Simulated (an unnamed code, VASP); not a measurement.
**Pb: VASP beside the unnamed code**

The input INCAR:

```
PREC = Accurate ; ENCUT = 520
EDIFF = 1E-6 ; ISMEAR = 1
SIGMA = 0.01 ; LREAL = False
LASPH = True ; NELM = 80
ALGO = Normal ; ISIF = 2
LWAVE = False ; LCHARG = False
NBANDS = 13
```

File KPOINTS:

```
Automatic mesh
0
Gamma
  11 11 11
```

POSCAR

```
Pb
1.0
    0.0000000000      2.4375492138      2.4375492138
    2.4375492138      0.0000000000      2.4375492138
    2.4375492138      2.4375492138      0.0000000000
Pb
1
Direct
    0.0000000000      0.0000000000      0.0000000000
```

Input for the unnamed code:

```yaml
crystal:
  lattice:
    - [0.0, 2.4375492138, 2.4375492138]
    - [2.4375492138, 0.0, 2.4375492138]
    - [2.4375492138, 2.4375492138, 0.0]
  atoms:
    - { symbol: Pb, position: [0.0, 0.0, 0.0] }
hamiltonian:
  xc: lda
  pseudopotentials:
    kind: paw
    paw:
      Pb: "pseudopotentials/Pb.paw"
basis:
  ecutwfc: 420
  fft_grid_basis: typed
kpoints:
  mp_grid: { grid: [11, 11, 11], shift: [0, 0, 0] }
magnetization:
  spin_polarized: false
scf:
  occupations: { method: methfessel_paxton, width: 0.01 }
  lower_state_search: "off"
output:
  stress: true
  write_density: true
  write_potential: true
  elf: true
  volumetric_format: npy
```

Alike in both runs: task single point; functional LDA; k mesh 11 × 11 × 11; occupations methfessel-paxton of order 1, width 0.01 eV; no spin polarisation.

|  | VASP | unnamed code |
| --- | --- | --- |
| version | VASP 6.6.1 | unnamed code |
| potentials or method | VASP PAW LDA potentials, release 64 (Pb_d), cutoff 520 eV | plane waves (420 eV) with PAW, scalar-relativistic |
| valence electrons in the cell | 14 | 14 |

```tsv
	VASP	unnamed code	unnamed code less VASP
pressure (GPa)	0.1	0.1	-0.02
```

LDA's correlation is that of Perdew and Zunger in VASP and of Perdew and Wang (1992) in the unnamed code.

Spin-orbit coupling is off throughout.

Cost of the runs:

|  | VASP | unnamed code |
| --- | --- | --- |
| wall time | not given | 1.4 s |
| run on | 1 core | 2 threads |
| processor | Intel Xeon Platinum 8375C (Ice Lake) | Arm Neoverse N1 |
| launch command | `mpirun -np 1 vasp_std > vasp.out` | `dft run input.yaml --threads 2 --pin off --max-ram 5120MiB --backend cpu --events-out ev --progress --plain --runs-dir out` |

Each time is that of a single run on a host shared with other jobs, which can slow it. A time includes anything else that the run computed. The unnamed code was a development build.
